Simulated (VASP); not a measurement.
Set up this calculation in VASP 6.6.1, as the native input.

```yaml
Task: single point
Functional: PBEsol
Potentials_or_basis: VASP PAW PBE potentials, release 64 (Pb_d)
Cutoff: 500 eV
k_mesh: 16 × 16 × 16
Occupations: gaussian, width 0.05 eV
Spin: no spin polarisation
Dipole_correction: no
Further_INCAR_settings: ALGO = Normal; EDIFF = 1e-06; NBANDS = 13
```

The structure of Pb lies in POSCAR:

```
Pb
1.0
    0.0000000000      2.4750200000      2.4750200000
    2.4750200000      0.0000000000      2.4750200000
    2.4750200000      2.4750200000      0.0000000000
Pb
1
Direct
    0.0000000000      0.0000000000      0.0000000000
```

These files were run (other wordings do the same):

INCAR

```
SYSTEM = Pb
  PREC = Accurate
  ENCUT = 500
  EDIFF = 1E-6
  ISMEAR = 0
  SIGMA = 0.05
  LREAL = .FALSE.
  LASPH = .TRUE.
  NELM = 120
  ALGO = Normal
  ISIF = 2
  LWAVE = .FALSE.
  LCHARG = .FALSE.
  GGA = PS
  NBANDS = 13
  GGA_COMPAT = .FALSE.
```

KPOINTS

```
Automatic mesh
0
G
  16 16 16
  0 0 0
```

Potentials or basis: VASP PAW PBE potentials, release 64 (Pb_d).

Launch:

```bash
$ cat potpaw_PBE.64/Pb_d/POTCAR > POTCAR
$ mpirun -np 1 vasp_std > vasp.out
```

Results of the run:

| Property | Result |
| --- | --- |
| Pressure | -0.7 GPa |
| Band gap on the k mesh | zero (bands 7 and 8 overlap by 9.11 eV) |

Caveat: the PAW data sets were made with another functional, which shifts forces and pressure a little; spin-orbit coupling is left out, which moves the levels of the heavy elements.

Run time: 26 s on 1 thread of Intel Xeon 8481C, on a shared host, peak memory 0.19 GiB.
